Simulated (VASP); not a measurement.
# NaHg2 (P1) in VASP: further runs

NaHg2 is run at these levels: LDA; tasks: single point.

All numbers are computed with VASP 6.6.1; they aren't measurements. Logs are shortened: lines on timing, memory, paths and dates and some standing lists are left out, and cuts for length are marked.

## 1. The cell of the first run

The typed cell holds 3 atoms: a = 5.108 Å, b = 5.079 Å, c = 3.246 Å, α = 88.69°, β = 89.99°, γ = 120.64°.

## 2. Single point, LDA

The input, INCAR:

```
SYSTEM = NaHg2
  ALGO = Normal
  EDIFF = 1E-6
  ENCUT = 520
  GGA = CA
  ISIF = 2
  ISMEAR = -1
  LASPH = .TRUE.
  LCHARG = .FALSE.
  LREAL = .FALSE.
  LWAVE = .FALSE.
  NBANDS = 22
  NELM = 80
  PREC = Accurate
  SIGMA = 0.1
```

The input, KPOINTS:

```
k-points
0
G
  5 5 6
  0 0 0
```

The input, POSCAR:

```
NaHg2
1.0
    5.1084174799     -0.0200564607      0.0004192988
   -2.5715697082      4.3798857627      0.0581827043
    0.0002695492      0.0433075792      3.2459419932
Na Hg
1 2
Direct
    0.0033700000      0.9950500000      0.0701500000
    0.3371900000      0.6537800000      0.4530700000
    0.6251900000      0.3019400000      0.4845300000
```

Potentials or basis: VASP PAW LDA potentials, release 64 (Na_pv, Hg).

Run with:

```console
$ cat potpaw_LDA.64/Na_pv/POTCAR potpaw_LDA.64/Hg/POTCAR > POTCAR
$ mpirun -np 1 vasp_std > vasp.out
```

OUTCAR:

```text
SYSTEM = NaHg2
   EDIFF = 1E-6
   ENCUT = 520
   GGA = CA
   ISIF = 2
   ISMEAR = -1
   LASPH = .TRUE.
   LREAL = .FALSE.
   NELM = 80
   PREC = Accurate

 ion  position               nearest neighbor table
   1  0.003  0.995  0.070-   3 3.06   2 3.17   2 3.17   2 3.22   3 3.28   3 3.31
   2  0.337  0.654  0.453-   3 2.84   3 2.84   3 3.13   1 3.17   1 3.17   1 3.22
   3  0.625  0.302  0.485-   2 2.84   2 2.84   1 3.06   2 3.13   1 3.28   1 3.31

  LATTYP: Found a triclinic cell.
 ALAT       =     5.0445160674
 B/A-ratio  =     1.0126753094
 C/A-ratio  =     0.6435168120
 COS(alpha) =     0.0001127279
 COS(beta)  =     0.0231878330
 COS(gamma) =     0.4994960339

  Lattice vectors:

 A1 = (  -2.5368477717,  -4.3598293020,  -0.0586020031)
 A2 = (  -5.1084174799,   0.0200564607,  -0.0004192988)
 A3 = (  -0.0002695492,  -0.0433075792,  -3.2459419932)

Analysis of symmetry for initial positions (statically):
=====================================================================
 Subroutine PRICEL returns:
 Original cell was already a primitive cell.

 Routine SETGRP: Setting up the symmetry group for a
 triclinic supercell.

 Subroutine GETGRP returns: Found  1 space group operations
 (whereof  1 operations were pure point group operations)
 out of a pool of  2 trial point group operations.

The static configuration has the point symmetry C_1 .

Analysis of symmetry for dynamics (positions and initial velocities):
=====================================================================
 Subroutine PRICEL returns:
 Original cell was already a primitive cell.

 Routine SETGRP: Setting up the symmetry group for a
 triclinic supercell.

 Subroutine GETGRP returns: Found  1 space group operations
 (whereof  1 operations were pure point group operations)
 out of a pool of  2 trial point group operations.

The dynamic configuration has the point symmetry C_1 .

 Subroutine INISYM returns: Found  1 space group operations
 (whereof  1 operations are pure point group operations),
 and found     1 'primitive' translations

----------------------------------------------------------------------------------------

                                     Primitive cell

  volume of cell :      72.4453

  direct lattice vectors                    reciprocal lattice vectors
     5.108417480 -0.020056461  0.000419299     0.196207841  0.115220478 -0.001553573
    -2.571569708  4.379885763  0.058182704     0.000898889  0.228884791 -0.003053871
     0.000269549  0.043307579  3.245941993    -0.000041458 -0.004117587  0.308131919

  length of vectors
     5.108456869  5.079345951  3.246230898     0.227542720  0.228906928  0.308159432

  position of ions in fractional coordinates (direct lattice)
     0.003370000  0.995050000  0.070150000
     0.337190000  0.653780000  0.453070000
     0.625190000  0.301940000  0.484530000

  ion indices of the primitive-cell ions
   primitive index   ion index
                 1           1
                 2           2
                 3           3

----------------------------------------------------------------------------------------

 KPOINTS: k-points

Automatic generation of k-mesh.
 Grid dimensions read from file:
 generate k-points for:    5    5    6

 Generating k-lattice:

  Cartesian coordinates                     Fractional coordinates (reciprocal lattice)
     0.039241568  0.023044096 -0.000310715     0.200000000 -0.000000000 -0.000000000
     0.000179778  0.045776958 -0.000610774     0.000000000  0.200000000  0.000000000
    -0.000006910 -0.000686264  0.051355320     0.000000000  0.000000000  0.166666667

  Length of vectors
     0.045508544  0.045781386  0.051359905

  Shift w.r.t. Gamma in fractional coordinates (k-lattice)
     0.000000000  0.000000000  0.000000000

 Subroutine IBZKPT returns following result:
 ===========================================

 Found     76 irreducible k-points:

 Following reciprocal coordinates:
            Coordinates               Weight
  0.000000  0.000000  0.000000      1.000000
  0.200000  0.000000  0.000000      2.000000
  0.400000 -0.000000  0.000000      2.000000
  0.000000  0.200000  0.000000      2.000000
  0.200000  0.200000 -0.000000      2.000000
  0.400000  0.200000  0.000000      2.000000
[... 16 lines left out ...]
 -0.200000  0.200000  0.166667      2.000000
  0.000000  0.400000  0.166667      2.000000
 [... further k-points ...]
   k-points           NKPTS =     76   k-points in BZ     NKDIM =     76   number of bands    NBANDS=     22
   number of dos      NEDOS =    301   number of ions     NIONS =      3
   total plane-waves  NPLWV =  38400
   dimension x,y,z NGX =    40 NGY =   40 NGZ =   24
   dimension x,y,z NGXF=    80 NGYF=   80 NGZF=   48
   ions per type =               1   2
   NGX,Y,Z   is equivalent  to a cutoff of  13.02, 13.09, 12.29 a.u.
   NGXF,Y,Z  is equivalent  to a cutoff of  26.03, 26.18, 24.58 a.u.
 SYSTEM =  NaHg2
   PREC   = accura    normal or accurate (medium, high low for compatibility)
   ISTART =      0    job   : 0-new  1-cont  2-samecut
   ICHARG =      2    charge: 1-file 2-atom 10-const
   ISPIN  =      1    spin polarized calculation?
   LNONCOLLINEAR =      F non collinear calculations
   LSORBIT =      F    spin-orbit coupling
   LASPH  =      T    aspherical Exc in radial PAW
   ENCUT  =  520.0 eV  38.22 Ry    6.18 a.u.   9.50  9.44  6.04*2*pi/ulx,y,z
   NELM   =     80;   NELMIN=  2; NELMDL= -5     # of ELM steps
   EDIFF  = 0.1E-05   stopping-criterion for ELM
   LREAL  =      F    real-space projection
   EDIFFG = 0.1E-04   stopping-criterion for IOM
   NSW    =      0    number of steps for IOM
   IBRION =     -1    ionic relax: 0-MD 1-quasi-New 2-CG
   NFREE  =      0    steps in history (QN), initial steepest desc. (CG)
   ISIF   =      2    stress and relaxation
   ISYM   =      2    0-nonsym 1-usesym 2-fastsym
   POTIM  = 0.5000    time-step for ionic-motion
   TEBEG  =    0.0;   TEEND  =   0.0 temperature during run
   PSTRESS=    0.0 pullay stress
   NELECT =      31.0000    total number of electrons
   NUPDOWN=      -1.0000    fix difference up-down
   EMIN   =  10.00;   EMAX   =-10.00  energy-range for DOS
   EFERMI =   0.00;   METHOD = LEGACY
   ISMEAR =    -1;   SIGMA  =   0.10  broadening in eV -4-tet -1-fermi 0-gaus
   EFERMI_NEDOS =   21; number of points for ismear=-14 and -15
   IALGO  =     38    algorithm
   IMIX   =      4    mixing-type and parameters
     AMIX     =   0.40;   BMIX     =  1.00
     AMIX_MAG =   1.60;   BMIX_MAG =  1.00
  volume/ion in A,a.u.               =      24.15       162.96
  Fermi-wavevector in a.u.,A,eV,Ry     =   1.233650  2.331261 20.706605  1.521893
  Thomas-Fermi vector in A             =   2.368372
   LORBIT       =      0    0 simple, 1 ext, 2 COOP (PROOUT), +10 PAW based schemes
   GGA     = CA    functional components
   LHFCALC =     F    Hartree Fock is set to
   AEXX    =    0.0000 exact exchange contribution
   IVDW    =     0    specifies the selected vdW correction
   LEPSILON=     F    determine dielectric tensor
   LRPA    =     F    only Hartree local field effects (RPA)
 non-spin polarized calculation
  energy-cutoff  :      520.00
  volume of cell :       72.45
 maximum number of plane-waves:      1966
 NGX is ok and might be reduce to    40
   NGX = 19   NGY = 19   NGZ = 13

 number of electron      31.0000005 magnetization

 Free energy of the ion-electron system (eV)
  ---------------------------------------------------
  ext. energy  EPLUGINS =         0.00000000
  ---------------------------------------------------
  free energy    TOTEN  =        -4.16607620 eV

  energy without entropy =       -4.14049912  energy(sigma->0) =       -4.15328766

 E-fermi :   2.1562     XC(G=0): -10.0280

 val. band max:        2.1313110814   @ k =  -0.0000   0.0000   0.1667
 cond. band min:       2.2076653675   @ k =  -0.4000   0.4000   0.1667
 fundamental gap:      0.0763542861
 Fermi energy:         2.1561821391

 k-point     1 :       0.0000    0.0000    0.0000
  band No.  band energies     occupation
      1     -22.3423      2.00000
      2     -22.3344      2.00000
      3     -22.3305      2.00000
      4      -6.2247      2.00000
      5      -5.7438      2.00000
      6      -5.2759      2.00000
[... 14 lines left out ...]
     21       9.6083      0.00000
     22      12.9213      0.00000

 k-point     2 :       0.2000    0.0000    0.0000
  band No.  band energies     occupation
      1     -22.3429      2.00000
      2     -22.3344      2.00000
      3     -22.3305      2.00000
      4      -6.0624      2.00000
      5      -5.6921      2.00000
      6      -5.4065      2.00000
[... 14 lines left out ...]
     21       9.9834      0.00000
     22      12.9248      0.00000

 k-point     3 :       0.4000   -0.0000    0.0000
  band No.  band energies     occupation
      1     -22.3438      2.00000
      2     -22.3344      2.00000
      3     -22.3306      2.00000
      4      -5.8721      2.00000
      5      -5.5850      2.00000
      6      -5.5493      2.00000
[... 14 lines left out ...]
     21      11.1426      0.00000
     22      12.7116      0.00000

 k-point     4 :       0.0000    0.2000    0.0000
  band No.  band energies     occupation
      1     -22.3426      2.00000
      2     -22.3343      2.00000
      3     -22.3308      2.00000
      4      -6.0571      2.00000
      5      -5.6778      2.00000
      6      -5.5615      2.00000
[... 14 lines left out ...]
     21      10.0242      0.00000
     22      12.9314      0.00000

 k-point     5 :       0.2000    0.2000   -0.0000
  band No.  band energies     occupation
      1     -22.3434      2.00000
      2     -22.3343      2.00000
      3     -22.3308      2.00000
      4      -5.9200      2.00000
      5      -5.7304      2.00000
      6      -5.5846      2.00000
[... 14 lines left out ...]
     21      10.7763      0.00000
     22      12.5784      0.00000

 k-point     6 :       0.4000    0.2000    0.0000
  band No.  band energies     occupation
      1     -22.3437      2.00000
      2     -22.3343      2.00000
      3     -22.3309      2.00000
      4      -5.8609      2.00000
      5      -5.8330      2.00000
      6      -5.5066      2.00000
[... 14 lines left out ...]
     21      12.4572      0.00000
     22      13.0023      0.00000

 k-point     7 :      -0.4000    0.2000    0.0000
  band No.  band energies     occupation
      1     -22.3432      2.00000
      2     -22.3344      2.00000
      3     -22.3309      2.00000
      4      -5.9283      2.00000
      5      -5.7492      2.00000
      6      -5.5856      2.00000
[... 324 lines left out ...]
      6      -5.3350      2.00000
[... 14 lines left out ...]
     21      10.4385      0.00000
     22      10.6743      0.00000

 k-point    21 :       0.4000    0.2000    0.1667
  band No.  band energies     occupation
      1     -22.3542      2.00000
      2     -22.3410      2.00000
      3     -22.3286      2.00000
      4      -5.8243      2.00000
      5      -5.7996      2.00000
      6      -5.3335      2.00000
[... 14 lines left out ...]
     21       9.5936      0.00000
     22      11.0439      0.00000

 k-point    22 :      -0.4000    0.2000    0.1667
  band No.  band energies     occupation
      1     -22.3542      2.00000
      2     -22.3405      2.00000
      3     -22.3286      2.00000
      4      -5.8884      2.00000
      5      -5.7199      2.00000
      6      -5.3432      2.00000
[... 14 lines left out ...]
     21      10.3628      0.00000
     22      10.6506      0.00000

 k-point    23 :      -0.2000    0.2000    0.1667
  band No.  band energies     occupation
      1     -22.3543      2.00000
      2     -22.3399      2.00000
      3     -22.3285      2.00000
      4      -5.9923      2.00000
      5      -5.5561      2.00000
      6      -5.3581      2.00000
[... 14 lines left out ...]
     21       8.7520      0.00000
     22      11.5398      0.00000

 k-point    24 :       0.0000    0.4000    0.1667
  band No.  band energies     occupation
      1     -22.3542      2.00000
      2     -22.3404      2.00000
      3     -22.3290      2.00000
      4      -5.9308      2.00000
      5      -5.7941      2.00000
      6      -5.3633      2.00000
[... 14 lines left out ...]
     21       9.6285      0.00000
     22      11.7384      0.00000

 [... further k-points ...]
[... 5 lines left out ...]
  --------------------------------------------------------------------------------------
  -------------------------------------------------------------------------------------
  Total       -0.9535277     -0.5447932     -1.5077658     -0.2987591     -0.0354703      0.0815117
  in kB      -21.0879182    -12.0484752    -33.3452720     -6.6072618     -0.7844490      1.8026860
  external PRESSURE =     -22.1605551 kB  Pullay stress =       0.0000000 kB

 VOLUME and BASIS-vectors are now :
 -----------------------------------------------------------------------------
  energy-cutoff  :      520.00
  volume of cell :       72.45
      direct lattice vectors                 reciprocal lattice vectors
     5.108417480 -0.020056461  0.000419299     0.196207841  0.115220478 -0.001553573
    -2.571569708  4.379885763  0.058182704     0.000898889  0.228884791 -0.003053871
     0.000269549  0.043307579  3.245941993    -0.000041458 -0.004117587  0.308131919

 POSITION                                       TOTAL-FORCE (eV/Angst)
 -----------------------------------------------------------------------------------
     -2.54161      4.36118      0.28560        -0.107437     -0.079529     -0.218605
      0.04139      2.87634      1.50882        -0.410597     -0.159190      0.135915
      2.41740      1.33091      1.59059         0.518034      0.238718      0.082691
 -----------------------------------------------------------------------------------
    total drift:                                0.000302      0.000159      0.000405

  FREE ENERGIE OF THE ION-ELECTRON SYSTEM (eV)
  ---------------------------------------------------
  free  energy   TOTEN  =        -4.1660761999 eV

  energy  without entropy=       -4.1404991204  energy(sigma->0) =       -4.15328766
```

It took 26 s on 1 thread of Intel Xeon 6975P-C (Granite Rapids), shared host; peak memory 0.23 GiB.

What came out:

```
Free energy   : -4.1661 eV
Pressure      : -2.2 GPa
Largest force : 0.576 eV/Å
```

Forces in eV/Å, atoms in the order of the input:
```
Na  -0.107 -0.080 -0.219
Hg  -0.411 -0.159  0.136
Hg   0.518  0.239  0.083
```

Levels at points of the mesh, in eV from the Fermi level:
| k point | band 14 | band 15 | band 16 | band 17 | band 18 | band 19 |
| --- | --- | --- | --- | --- | --- | --- |
| (0.00, 0.00, 0.00) | -6.33 | -0.29 | 0.82 | 1.46 | 3.19 | 3.78 |
| (0.00, 0.00, 0.50) | -4.00 | -2.21 | 2.61 | 3.47 | 3.95 | 4.27 |

Caveat: spin-orbit coupling is left out, which moves the levels of the heavy elements.

## 3. Single point, LDA

This run uses another cell than the first one, of 24.27 Å³/atom, 1.005 times its volume.

The input, INCAR:

```
SYSTEM = NaHg2
PREC     = Accurate       ! precision mode
ENCUT    = 520            ! plane-wave cutoff, eV
EDIFF    = 1E-6           ! SCF threshold, eV
ISMEAR   = -1             ! smearing method
SIGMA    = 0.1            ! smearing width, eV
LREAL    = .False.        ! projectors in reciprocal space
LASPH    = .True.         ! aspherical terms in the spheres
NELM     = 100            ! most SCF steps
ALGO     = Normal         ! electronic algorithm
ISIF     = 2              ! what is computed and relaxed
LWAVE    = .False.        ! write WAVECAR
LCHARG   = .False.        ! write CHGCAR
GGA      = CA             ! functional
NBANDS   = 22             ! bands
```

The input, KPOINTS:

```
Automatic mesh
0
Gamma
  5 5 6
  0 0 0
```

The input, POSCAR:

```
NaHg2
1.0
    5.1169600000     -0.0200900000      0.0004200000
   -2.5758700000      4.3872100000      0.0582800000
    0.0002700000      0.0433800000      3.2513700000
Na Hg
1 2
Direct
    0.0033700000      0.9950500000      0.0701500000
    0.3371900000      0.6537800000      0.4530700000
    0.6251900000      0.3019400000      0.4845300000
```

Potentials or basis: VASP PAW LDA potentials, release 64 (Na_pv, Hg).

Run with:

```console
$ cat potpaw_LDA.64/Na_pv/POTCAR potpaw_LDA.64/Hg/POTCAR > POTCAR
$ mpirun -np 1 vasp_std > vasp.out
```

OUTCAR:

```text
SYSTEM = NaHg2
   PREC = Accurate
   ENCUT = 520
   EDIFF = 1E-6
   ISMEAR = -1
   LREAL = .False.
   LASPH = .True.
   NELM = 100
   ISIF = 2
   GGA = CA

 ion  position               nearest neighbor table
   1  0.003  0.995  0.070-   3 3.07   2 3.17   2 3.17   2 3.23   3 3.29   3 3.31
   2  0.337  0.654  0.453-   3 2.84   3 2.85   3 3.14   1 3.17   1 3.17   1 3.23
   3  0.625  0.302  0.485-   2 2.84   2 2.85   1 3.07   2 3.14   1 3.29   1 3.31

  LATTYP: Found a triclinic cell.
[... 201 lines left out ...]
      4      -6.2277      2.00000
      5      -5.7528      2.00000
      6      -5.2925      2.00000
[... 589 lines left out ...]
     21       9.5689      0.00000
     22      11.6773      0.00000

 [... further k-points ...]
[... 5 lines left out ...]
  --------------------------------------------------------------------------------------
  -------------------------------------------------------------------------------------
  Total       -1.0219709     -0.6281907     -1.5578173     -0.2864415     -0.0360146      0.0799493
  in kB      -22.4885787    -13.8234022    -34.2799345     -6.3031755     -0.7925040      1.7592918
  external PRESSURE =     -23.5306385 kB  Pullay stress =       0.0000000 kB

 VOLUME and BASIS-vectors are now :
 -----------------------------------------------------------------------------
  energy-cutoff  :      520.00
  volume of cell :       72.81
      direct lattice vectors                 reciprocal lattice vectors
     5.116960000 -0.020090000  0.000420000     0.195880282  0.115028123 -0.001550979
    -2.575870000  4.387210000  0.058280000     0.000897388  0.228502679 -0.003048773
     0.000270000  0.043380000  3.251370000    -0.000041389 -0.004110713  0.307617507

 POSITION                                       TOTAL-FORCE (eV/Angst)
 -----------------------------------------------------------------------------------
     -2.54586      4.36847      0.28608        -0.104975     -0.077511     -0.214277
      0.04146      2.88115      1.51134        -0.401819     -0.155544      0.133619
      2.42144      1.33313      1.59325         0.506793      0.233055      0.080658
 -----------------------------------------------------------------------------------
    total drift:                                0.000216      0.000145      0.000377

  FREE ENERGIE OF THE ION-ELECTRON SYSTEM (eV)
  ---------------------------------------------------
  free  energy   TOTEN  =        -4.1611167065 eV

  energy  without entropy=       -4.1354403572  energy(sigma->0) =       -4.14827853
```

It took 26 s on 1 thread of Intel Xeon 6975P-C (Granite Rapids), shared host; peak memory 0.23 GiB.

Results:

```
Free energy   : -4.1611 eV
Pressure      : -2.4 GPa
Largest force : 0.564 eV/Å
```

Forces on the atoms (eV/Å):
```
Na  -0.105 -0.078 -0.214
Hg  -0.402 -0.156  0.134
Hg   0.507  0.233  0.081
```

Stress tensor (GPa, compression positive):
```
-2.25 -0.63  0.18
-0.63 -1.38 -0.08
 0.18 -0.08 -3.43
```

Caveat: spin-orbit coupling is left out, which moves the levels of the heavy elements.

(Continued in part 2 of 2.)
